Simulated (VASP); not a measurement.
# V (Fd-3m) in VASP: single point with PBE

Aim: the single point of V with PBE.

All numbers are computed with VASP 6.6.1; they aren't measurements. Logs are shortened: lines on timing, memory, paths and dates and some standing lists are left out, and cuts for length are marked.

## 1. The cell of the first run

The structure is cubic, space group Fd-3m (No. 227). The conventional cell has a = 3.880 Å, b = 3.880 Å, c = 3.880 Å, α = 90.00°, β = 90.00°, γ = 90.00°. Within 2.2 Å of V (site symmetry -43m) lie 4 V at 1.68 Å.

This isn't the form of V at room conditions, which is bcc.

## 2. Single point, PBE

The input, INCAR:

```
  PREC = Accurate
  ENCUT = 500
  EDIFF = 1E-6
  ISMEAR = -1
  SIGMA = 0.08
  LREAL = False
  LASPH = True
  NELM = 120
  ALGO = Normal
  ISIF = 2
  LWAVE = False
  LCHARG = False
  GGA = PE
  NBANDS = 20
  GGA_COMPAT = False
```

The input, KPOINTS:

```
Automatic mesh
0
Gamma
  16 16 16
```

The input, POSCAR:

```
V
1.0
    0.0000000000      1.9398335563      1.9398335563
    1.9398335563      0.0000000000      1.9398335563
    1.9398335563      1.9398335563      0.0000000000
V
2
Direct
   -0.1250000000     -0.1250000000     -0.1250000000
    0.1250000000      0.1250000000      0.1250000000
```

Potentials or basis: VASP PAW PBE potentials, release 64 (V_sv).

Run with:

```bash
cat potpaw_PBE.64/V_sv/POTCAR > POTCAR
mpirun -np 1 vasp_std > vasp.out
```

OUTCAR:

```text
PREC = Accurate
   ENCUT = 500
   EDIFF = 1E-6
   ISMEAR = -1
   LREAL = False
   LASPH = True
   NELM = 120
   ISIF = 2
   GGA = PE

 ion  position               nearest neighbor table
   1  0.875  0.875  0.875-   2 1.68   2 1.68   2 1.68   2 1.68
   2  0.125  0.125  0.125-   1 1.68   1 1.68   1 1.68   1 1.68

  LATTYP: Found a face centered cubic cell.
 ALAT       =     3.8796671126

  Lattice vectors:

 A1 = (   0.0000000000,   1.9398335563,   1.9398335563)
 A2 = (   1.9398335563,   0.0000000000,   1.9398335563)
 A3 = (   1.9398335563,   1.9398335563,   0.0000000000)

Analysis of symmetry for initial positions (statically):
=====================================================================
 Subroutine PRICEL returns:
 Original cell was already a primitive cell.

 Routine SETGRP: Setting up the symmetry group for a
 face centered cubic supercell.

 Subroutine GETGRP returns: Found 48 space group operations
 (whereof 12 operations were pure point group operations)
 out of a pool of 48 trial point group operations.

The static configuration has the point symmetry D_3d.
 The point group associated with its full space group is O_h .

Analysis of symmetry for dynamics (positions and initial velocities):
=====================================================================
 Subroutine PRICEL returns:
 Original cell was already a primitive cell.

 Routine SETGRP: Setting up the symmetry group for a
 face centered cubic supercell.

 Subroutine GETGRP returns: Found 48 space group operations
 (whereof 12 operations were pure point group operations)
 out of a pool of 48 trial point group operations.

The dynamic configuration has the point symmetry D_3d.
 The point group associated with its full space group is O_h .

 Subroutine INISYM returns: Found 48 space group operations
 (whereof 12 operations are pure point group operations),
 and found     1 'primitive' translations

----------------------------------------------------------------------------------------

                                     Primitive cell

  volume of cell :      14.5990

  direct lattice vectors                    reciprocal lattice vectors
     0.000000000  1.939833556  1.939833556    -0.257754073  0.257754073  0.257754073
     1.939833556  0.000000000  1.939833556     0.257754073 -0.257754073  0.257754073
[... 78 lines left out ...]
   ICHARG =      2    charge: 1-file 2-atom 10-const
   ISPIN  =      1    spin polarized calculation?
   LNONCOLLINEAR =      F non collinear calculations
   LSORBIT =      F    spin-orbit coupling
   LASPH  =      T    aspherical Exc in radial PAW
   ENCUT  =  500.0 eV  36.75 Ry    6.06 a.u.   5.00  5.00  5.00*2*pi/ulx,y,z
   NELM   =    120;   NELMIN=  2; NELMDL= -5     # of ELM steps
   EDIFF  = 0.1E-05   stopping-criterion for ELM
   LREAL  =      F    real-space projection
   EDIFFG = 0.1E-04   stopping-criterion for IOM
   NSW    =      0    number of steps for IOM
   IBRION =     -1    ionic relax: 0-MD 1-quasi-New 2-CG
   NFREE  =      0    steps in history (QN), initial steepest desc. (CG)
   ISIF   =      2    stress and relaxation
   ISYM   =      2    0-nonsym 1-usesym 2-fastsym
   POTIM  = 0.5000    time-step for ionic-motion
   TEBEG  =    0.0;   TEEND  =   0.0 temperature during run
   PSTRESS=    0.0 pullay stress
   NELECT =      26.0000    total number of electrons
   NUPDOWN=      -1.0000    fix difference up-down
   EMIN   =  10.00;   EMAX   =-10.00  energy-range for DOS
   EFERMI =   0.00;   METHOD = LEGACY
   ISMEAR =    -1;   SIGMA  =   0.08  broadening in eV -4-tet -1-fermi 0-gaus
   EFERMI_NEDOS =   21; number of points for ismear=-14 and -15
   IALGO  =     38    algorithm
   IMIX   =      4    mixing-type and parameters
     AMIX     =   0.40;   BMIX     =  1.00
     AMIX_MAG =   1.60;   BMIX_MAG =  1.00
  volume/ion in A,a.u.               =       7.30        49.26
  Fermi-wavevector in a.u.,A,eV,Ry     =   1.984380  3.749934 53.576525  3.937763
  Thomas-Fermi vector in A             =   3.003767
   LORBIT       =      0    0 simple, 1 ext, 2 COOP (PROOUT), +10 PAW based schemes
   GGA     = PE    functional components
   LHFCALC =     F    Hartree Fock is set to
   AEXX    =    0.0000 exact exchange contribution
   IVDW    =     0    specifies the selected vdW correction
   LEPSILON=     F    determine dielectric tensor
   LRPA    =     F    only Hartree local field effects (RPA)
 non-spin polarized calculation
  energy-cutoff  :      500.00
  volume of cell :       14.60
 maximum number of plane-waves:       388
   NGX =  9   NGY =  9   NGZ =  9

 number of electron      25.9999981 magnetization

 Free energy of the ion-electron system (eV)
  ---------------------------------------------------
  ext. energy  EPLUGINS =         0.00000000
  ---------------------------------------------------
  free energy    TOTEN  =         2.10162722 eV

  energy without entropy =        2.13403695  energy(sigma->0) =        2.11783209

 E-fermi :  20.5428     XC(G=0): -16.1599

 val. band max:       20.5286018055   @ k =  -0.2500   0.1250   0.0000
 cond. band min:      20.5710103326   @ k =   0.5000   0.2500   0.1250
 fundamental gap:      0.0424085271
 Fermi energy:        20.5428316785

 k-point     1 :       0.0000    0.0000    0.0000
  band No.  band energies     occupation
      1     -48.0626      2.00000
      2     -39.8495      2.00000
      3     -21.1015      2.00000
      4     -21.1015      2.00000
      5     -21.1015      2.00000
      6     -15.7006      2.00000
[... 541 lines left out ...]
     19      29.4150      0.00000
     20      36.3603      0.00000

 [... further k-points ...]

------------------------ aborting loop because EDIFF is reached ----------------------------------------

  FORCE on cell =-STRESS in cart. coord.  units (eV):
  Direction    XX          YY          ZZ          XY          YZ          ZX
  --------------------------------------------------------------------------------------
  -------------------------------------------------------------------------------------
  Total       48.4973437     48.4973437     48.4973437      0.0000000     -0.0000000      0.0000000
  in kB     5322.3708920   5322.3708920   5322.3708920      0.0000000     -0.0000000      0.0000000
  external PRESSURE =    5322.3708920 kB  Pullay stress =       0.0000000 kB

 VOLUME and BASIS-vectors are now :
 -----------------------------------------------------------------------------
  energy-cutoff  :      500.00
  volume of cell :       14.60
      direct lattice vectors                 reciprocal lattice vectors
     0.000000000  1.939833556  1.939833556    -0.257754073  0.257754073  0.257754073
     1.939833556  0.000000000  1.939833556     0.257754073 -0.257754073  0.257754073
     1.939833556  1.939833556  0.000000000     0.257754073  0.257754073 -0.257754073

 POSITION                                       TOTAL-FORCE (eV/Angst)
 -----------------------------------------------------------------------------------
      3.39471      3.39471      3.39471        -0.000000     -0.000000     -0.000000
      0.48496      0.48496      0.48496         0.000000      0.000000      0.000000
 -----------------------------------------------------------------------------------
    total drift:                                0.000000     -0.000000     -0.000000

  FREE ENERGIE OF THE ION-ELECTRON SYSTEM (eV)
  ---------------------------------------------------
  free  energy   TOTEN  =         2.1016272200 eV

  energy  without entropy=        2.1340369547  energy(sigma->0) =        2.11783209
```

stdout:

```text
POSCAR found type information on POSCAR V
 POSCAR found :  1 types and       2 ions
 scaLAPACK will be used
 LDA part: xc-table for (Slater+PW92), standard interpolation
 POSCAR, INCAR and KPOINTS ok, starting setup
 FFT: planning ... GRIDC
 FFT: planning ... GRID_SOFT
 FFT: planning ... GRID
 WAVECAR not read
 entering main loop
```

It used 25 s of CPU time on 1 thread of Intel(R) Xeon(R) Processor (Emerald Rapids), on a shared host.

Results:

```
Free energy            : 2.1016 eV
Pressure               : 532.2 GPa
Band gap on the k mesh : zero (bands 13 and 14 overlap by 3.34 eV)
```

Levels at points of the mesh, in eV from the Fermi level:
```csv
k point,band 11,band 12,band 13,band 14,band 15,band 16
"(0.00, 0.00, 0.00)",-6.12,-1.89,-1.89,-1.89,3.82,3.82
"(0.50, 0.00, 0.00)",-5.48,-3.39,-3.39,-2.26,3.63,5.62
"(0.50, 0.50, 0.00)",-3.30,-3.30,0.19,0.19,5.09,5.09
```

Caveat: atoms lie so close that the PAW spheres overlap strongly, which falsifies energies and pressures; the cell stands under pressure.

The gap in the log of VASP goes by the Fermi energy; the results here count the filled bands.